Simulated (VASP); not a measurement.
# Ta (Fd-3m) in VASP: notebook

Runs on Ta. Level: LDA. Tasks: relaxation of cell and atoms.

All numbers are computed with VASP 6.6.1; they aren't measurements. Logs are shortened: lines on timing, memory, paths and dates and some standing lists are left out, and cuts for length are marked.

## Step 1: The cell of the first run

The structure is cubic, space group Fd-3m (No. 227). The conventional cell has a = 5.405 Å, b = 5.405 Å, c = 5.405 Å, α = 90.00°, β = 90.00°, γ = 90.00°. Within 3.1 Å of Ta (site symmetry -43m) lie 4 Ta at 2.34 Å.

This isn't the form of Ta at room conditions, which is bcc.

## Step 2: Relaxation of cell and atoms, LDA, target pressure 21 GPa, at which the enthalpy is minimised

Contents of INCAR:

```
SYSTEM = Ta
  PREC = Accurate
  ENCUT = 600
  EDIFF = 1E-6
  ISMEAR = -1
  SIGMA = 0.08
  LREAL = .False.
  LASPH = .True.
  NELM = 80
  ALGO = Normal
  ISIF = 3
  LWAVE = .False.
  LCHARG = .False.
  GGA = CA
  IBRION = 2
  NSW = 60
  EDIFFG = -0.005
  PSTRESS = 210.0
```

Contents of KPOINTS:

```
Automatic mesh
0
Gamma
  12 12 12
  0 0 0
```

Contents of POSCAR:

```
Ta
1.0
    0.0000000000      2.7024184388      2.7024184388
    2.7024184388      0.0000000000      2.7024184388
    2.7024184388      2.7024184388      0.0000000000
Ta
2
Direct
   -0.1250000000     -0.1250000000     -0.1250000000
    0.1250000000      0.1250000000      0.1250000000
```

Potentials or basis: VASP PAW LDA potentials, release 64 (Ta_pv).

Started as:

```bash
$ cat potpaw_LDA.64/Ta_pv/POTCAR > POTCAR
$ mpirun -np 1 vasp_std > vasp.out
```

OUTCAR:

```text
SYSTEM = Ta
   PREC = Accurate
   ENCUT = 600
   EDIFF = 1E-6
   ISMEAR = -1
   LREAL = .False.
   LASPH = .True.
   NELM = 80
   ISIF = 3
   GGA = CA
   IBRION = 2
   NSW = 60
   EDIFFG = -0.005
   PSTRESS = 210.0

 ion  position               nearest neighbor table
   1  0.875  0.875  0.875-   2 2.34   2 2.34   2 2.34   2 2.34
   2  0.125  0.125  0.125-   1 2.34   1 2.34   1 2.34   1 2.34

  LATTYP: Found a face centered cubic cell.
 ALAT       =     5.4048368776

  Lattice vectors:

 A1 = (   0.0000000000,   2.7024184388,   2.7024184388)
 A2 = (   2.7024184388,   0.0000000000,   2.7024184388)
 A3 = (   2.7024184388,   2.7024184388,   0.0000000000)

Analysis of symmetry for initial positions (statically):
=====================================================================
 Subroutine PRICEL returns:
 Original cell was already a primitive cell.

 Routine SETGRP: Setting up the symmetry group for a
 face centered cubic supercell.

 Subroutine GETGRP returns: Found 48 space group operations
 (whereof 12 operations were pure point group operations)
 out of a pool of 48 trial point group operations.

The static configuration has the point symmetry D_3d.
 The point group associated with its full space group is O_h .

Analysis of symmetry for dynamics (positions and initial velocities):
=====================================================================
 Subroutine PRICEL returns:
 Original cell was already a primitive cell.

 Routine SETGRP: Setting up the symmetry group for a
 face centered cubic supercell.

 Subroutine GETGRP returns: Found 48 space group operations
 (whereof 12 operations were pure point group operations)
 out of a pool of 48 trial point group operations.

The dynamic configuration has the point symmetry D_3d.
 The point group associated with its full space group is O_h .

 Subroutine INISYM returns: Found 48 space group operations
 (whereof 12 operations are pure point group operations),
 and found     1 'primitive' translations

----------------------------------------------------------------------------------------

                                     Primitive cell

  volume of cell :      39.4719

  direct lattice vectors                    reciprocal lattice vectors
     0.000000000  2.702418439  2.702418439    -0.185019460  0.185019460  0.185019460
     2.702418439  0.000000000  2.702418439     0.185019460 -0.185019460  0.185019460
     2.702418439  2.702418439  0.000000000     0.185019460  0.185019460 -0.185019460

  length of vectors
     3.821796807  3.821796807  3.821796807     0.320463105  0.320463105  0.320463105

  position of ions in fractional coordinates (direct lattice)
     0.875000000  0.875000000  0.875000000
     0.125000000  0.125000000  0.125000000

  ion indices of the primitive-cell ions
   primitive index   ion index
                 1           1
                 2           2

----------------------------------------------------------------------------------------

 KPOINTS: Automatic mesh

Automatic generation of k-mesh.
 Grid dimensions read from file:
 generate k-points for:   12   12   12

 Generating k-lattice:

  Cartesian coordinates                     Fractional coordinates (reciprocal lattice)
    -0.015418288  0.015418288  0.015418288     0.083333333  0.000000000  0.000000000
     0.015418288 -0.015418288  0.015418288     0.000000000  0.083333333  0.000000000
     0.015418288  0.015418288 -0.015418288     0.000000000  0.000000000  0.083333333

  Length of vectors
     0.026705259  0.026705259  0.026705259

  Shift w.r.t. Gamma in fractional coordinates (k-lattice)
     0.000000000  0.000000000  0.000000000

 Subroutine IBZKPT returns following result:
 ===========================================

 Found     72 irreducible k-points:

 Following reciprocal coordinates:
            Coordinates               Weight
  0.000000  0.000000  0.000000      1.000000
  0.083333  0.000000  0.000000      8.000000
  0.166667  0.000000  0.000000      8.000000
  0.250000  0.000000  0.000000      8.000000
  0.333333  0.000000  0.000000      8.000000
  0.416667  0.000000  0.000000      8.000000
[... 16 lines left out ...]
  0.500000  0.166667  0.000000     24.000000
 -0.416667  0.166667  0.000000     24.000000
 [... further k-points ...]
   k-points           NKPTS =     72   k-points in BZ     NKDIM =     72   number of bands    NBANDS=     15
   number of dos      NEDOS =    301   number of ions     NIONS =      2
   total plane-waves  NPLWV =  32768
   dimension x,y,z NGX =    32 NGY =   32 NGZ =   32
   dimension x,y,z NGXF=    64 NGYF=   64 NGZF=   64
   ions per type =               2
   NGX,Y,Z   is equivalent  to a cutoff of  13.92, 13.92, 13.92 a.u.
   NGXF,Y,Z  is equivalent  to a cutoff of  27.84, 27.84, 27.84 a.u.
 SYSTEM =  Ta
   PREC   = accura    normal or accurate (medium, high low for compatibility)
   ISTART =      0    job   : 0-new  1-cont  2-samecut
   ICHARG =      2    charge: 1-file 2-atom 10-const
   ISPIN  =      1    spin polarized calculation?
   LNONCOLLINEAR =      F non collinear calculations
   LSORBIT =      F    spin-orbit coupling
   LASPH  =      T    aspherical Exc in radial PAW
   ENCUT  =  600.0 eV  44.10 Ry    6.64 a.u.   7.63  7.63  7.63*2*pi/ulx,y,z
   NELM   =     80;   NELMIN=  2; NELMDL= -5     # of ELM steps
   EDIFF  = 0.1E-05   stopping-criterion for ELM
   LREAL  =      F    real-space projection
   EDIFFG = -.5E-02   stopping-criterion for IOM
   NSW    =     60    number of steps for IOM
   IBRION =      2    ionic relax: 0-MD 1-quasi-New 2-CG
   NFREE  =      1    steps in history (QN), initial steepest desc. (CG)
   ISIF   =      3    stress and relaxation
   ISYM   =      2    0-nonsym 1-usesym 2-fastsym
   POTIM  = 0.5000    time-step for ionic-motion
   TEBEG  =    0.0;   TEEND  =   0.0 temperature during run
   PSTRESS=  210.0 pullay stress
   NELECT =      22.0000    total number of electrons
   NUPDOWN=      -1.0000    fix difference up-down
   EMIN   =  10.00;   EMAX   =-10.00  energy-range for DOS
   EFERMI =   0.00;   METHOD = LEGACY
   ISMEAR =    -1;   SIGMA  =   0.08  broadening in eV -4-tet -1-fermi 0-gaus
   EFERMI_NEDOS =   21; number of points for ismear=-14 and -15
   IALGO  =     38    algorithm
   IMIX   =      4    mixing-type and parameters
     AMIX     =   0.40;   BMIX     =  1.00
     AMIX_MAG =   1.60;   BMIX_MAG =  1.00
  volume/ion in A,a.u.               =      19.74       133.18
  Fermi-wavevector in a.u.,A,eV,Ry     =   1.347265  2.545962 24.696259  1.815124
  Thomas-Fermi vector in A             =   2.475030
   LORBIT       =      0    0 simple, 1 ext, 2 COOP (PROOUT), +10 PAW based schemes
   GGA     = CA    functional components
   LHFCALC =     F    Hartree Fock is set to
   AEXX    =    0.0000 exact exchange contribution
   IVDW    =     0    specifies the selected vdW correction
   LEPSILON=     F    determine dielectric tensor
   LRPA    =     F    only Hartree local field effects (RPA)
 conjugate gradient relaxation of ions
 non-spin polarized calculation
  energy-cutoff  :      600.00
  volume of cell :       39.47
 maximum number of plane-waves:      1363
   NGX = 15   NGY = 15   NGZ = 15

--------------------------------------- Ionic step        1  -------------------------------------------

 number of electron      22.0000002 magnetization

 Free energy of the ion-electron system (eV)
  ---------------------------------------------------
  ext. energy  EPLUGINS =         0.00000000
  ---------------------------------------------------
  free energy    TOTEN  =       -18.49060403 eV

  energy without entropy =      -18.43331151  energy(sigma->0) =      -18.46195777

------------------------ aborting loop because EDIFF is reached ----------------------------------------

  FORCE on cell =-STRESS in cart. coord.  units (eV):
  Direction    XX          YY          ZZ          XY          YZ          ZX
  --------------------------------------------------------------------------------------
  -------------------------------------------------------------------------------------
  Total        9.3986012      9.3986012      9.3986012      0.0000000      0.0000000      0.0000000
  in kB      381.4925161    381.4925161    381.4925161      0.0000000      0.0000000      0.0000000
  external PRESSURE =     171.4925161 kB  Pullay stress =     210.0000000 kB
[... 25 lines left out ...]
--------------------------------------- Ionic step        2  -------------------------------------------

 number of electron      21.9999998 magnetization

 E-fermi :   2.2802     XC(G=0): -10.5334

 val. band max:        2.2754484696   @ k =   0.5000   0.4167   0.0000
 cond. band min:       2.2815332707   @ k =   0.3333   0.0000   0.0000
 fundamental gap:      0.0060848011
 Fermi energy:         2.2801521407

 k-point     1 :       0.0000    0.0000    0.0000
  band No.  band energies     occupation
      1     -31.6909      2.00000
      2     -31.6909      2.00000
      3     -31.6909      2.00000
      4     -30.7094      2.00000
      5     -30.7094      2.00000
      6     -30.7094      2.00000
      7      -3.4531      2.00000
      8       1.1049      2.00000
      9       1.1049      2.00000
     10       1.9885      1.94909
     11       1.9885      1.94909
     12       1.9885      1.94909
     13       4.4148      0.00000
     14       4.4148      0.00000
[... 401 lines left out ...]
      2     -31.8213      2.00000
      3     -31.5510      2.00000
      4     -30.8648      2.00000
      5     -30.5669      2.00000
      6     -30.5079      2.00000
      7      -0.5331      2.00000
      8       0.4506      2.00000
      9       1.0380      2.00000
     10       1.1023      2.00000
     11       1.9826      1.95264
     12       2.4762      0.15870
     13       3.1890      0.00002
     14       4.9831      0.00000
     15       5.3474      0.00000

 [... further k-points ...]
[... 5 lines left out ...]
  --------------------------------------------------------------------------------------
  -------------------------------------------------------------------------------------
  Total       -0.2086038     -0.2086038     -0.2086038     -0.0000000      0.0000000      0.0000000
  in kB       -6.3285567     -6.3285567     -6.3285567     -0.0000000      0.0000000      0.0000000
  external PRESSURE =    -216.3285567 kB  Pullay stress =     210.0000000 kB
[... 59 lines left out ...]
  energy  without entropy=      -19.1773343780  energy(sigma->0) =      -19.21184253

  enthalpy is  TOTEN    =       -13.5146637530 eV   P V=        5.7316869273

[... ionic steps 4 to 15 ...]

--------------------------------------- Ionic step       16  -------------------------------------------

 number of electron      22.0000002 magnetization

------------------------ aborting loop because EDIFF is reached ----------------------------------------
[... 71 lines left out ...]
--------------------------------------- Ionic step       18  -------------------------------------------

 number of electron      22.0000002 magnetization

 Free energy of the ion-electron system (eV)
  ---------------------------------------------------
  ext. energy  EPLUGINS =         0.00000000
  ---------------------------------------------------
  free energy    TOTEN  =       -19.21200164 eV

  energy without entropy =      -19.14323664  energy(sigma->0) =      -19.17761914

 E-fermi :   3.6862     XC(G=0): -11.4344

 val. band max:        3.6818423481   @ k =   0.5000   0.3333   0.0833
 cond. band min:       3.7078491485   @ k =  -0.4167   0.1667   0.0000
 fundamental gap:      0.0260068004
 Fermi energy:         3.6861768301

 k-point     1 :       0.0000    0.0000    0.0000
  band No.  band energies     occupation
      1     -30.5390      2.00000
      2     -30.5390      2.00000
      3     -30.5390      2.00000
      4     -28.9404      2.00000
      5     -28.9404      2.00000
      6     -28.9404      2.00000
      7      -2.7013      2.00000
      8       1.7944      2.00000
      9       1.7944      2.00000
     10       3.2751      1.98834
     11       3.2751      1.98834
     12       3.2751      1.98834
     13       6.1792      0.00000
     14       6.1792      0.00000
[... 401 lines left out ...]
      2     -30.7649      2.00000
      3     -30.3255      2.00000
      4     -29.1668      2.00000
      5     -28.6775      2.00000
      6     -28.5682      2.00000
      7       0.6263      2.00000
      8       1.1755      2.00000
      9       1.8151      2.00000
     10       1.8309      2.00000
     11       3.5092      1.80269
     12       3.7078      0.86537
     13       4.9281      0.00000
     14       6.8891      0.00000
     15       7.3097      0.00000

 [... further k-points ...]
[... 5 lines left out ...]
  --------------------------------------------------------------------------------------
  -------------------------------------------------------------------------------------
  Total        5.6890799      5.6890799      5.6890799      0.0000000      0.0000000      0.0000000
  in kB      209.7254357    209.7254357    209.7254357      0.0000000      0.0000000      0.0000000
  external PRESSURE =      -0.2745643 kB  Pullay stress =     210.0000000 kB
[... 21 lines left out ...]
  energy  without entropy=      -19.1432366398  energy(sigma->0) =      -19.17761914

  enthalpy is  TOTEN    =       -13.5154738089 eV   P V=        5.6965278350

 reached required accuracy - stopping structural energy minimisation
```

It took 1.8 min on 1 thread of Intel Xeon 6975P-C (Granite Rapids), shared host; peak memory 0.19 GiB.

Results:

- Free energy: -19.2120 eV
- Relaxed volume: 21.73 Å³/atom
- Relaxed cell: a = 3.946 Å, b = 3.946 Å, c = 3.946 Å, α = 60.00°, β = 60.00°, γ = 60.00°
- Space group after relaxing (to 0.1 Å): Fd-3m (No. 227)
- Energy change on relaxing (the run minimises the enthalpy): -360.7 meV/atom
- Ionic steps: 18
- Pressure after relaxing: 21.0 GPa
- Band gap on the k mesh: zero (bands 11 and 12 overlap by 1.28 eV)

Step by step:
```tsv
step	energy change (eV)	largest force (eV/Å)	pressure (GPa)	volume (Å³)
1	0.0000	0.0000	38.15	39.47
2	-1.2238	0.0000	-0.63	52.81
3	-0.7557	0.0000	20.06	43.73
4	-0.7236	0.0000	20.94	43.48
5	-0.7127	0.0000	21.21	43.40
6	-0.7130	0.0000	21.23	43.40
7	-0.7138	0.0000	21.19	43.40
8	-0.7138	0.0000	21.19	43.40
9	-0.7138	0.0000	21.19	43.40
10	-0.7138	0.0000	21.19	43.40
11	-0.7139	0.0000	21.19	43.40
12	-0.7141	0.0000	21.19	43.41
13	-0.7144	0.0000	21.19	43.41
14	-0.7150	0.0000	21.16	43.41
15	-0.7162	0.0000	21.13	43.42
16	-0.7187	0.0000	21.07	43.44
17	-0.7236	0.0000	20.95	43.48
18	-0.7214	0.0000	20.97	43.46
```

Final structure:
```yaml
crystal:
  lattice:
    - [0.00000, 2.79055, 2.79055]
    - [2.79055, 0.00000, 2.79055]
    - [2.79055, 2.79055, 0.00000]
  atoms:
    - { symbol: Ta, position: [0.87500, 0.87500, 0.87500] }
    - { symbol: Ta, position: [0.12500, 0.12500, 0.12500] }
```

Caveat: the cell is relaxed towards a set pressure, so the run minimises the enthalpy, not the energy; spin-orbit coupling is left out, which moves the levels of the heavy elements.

[end of part 1 of 2]

The gap in the log of VASP goes by the Fermi energy; the results here count the filled bands.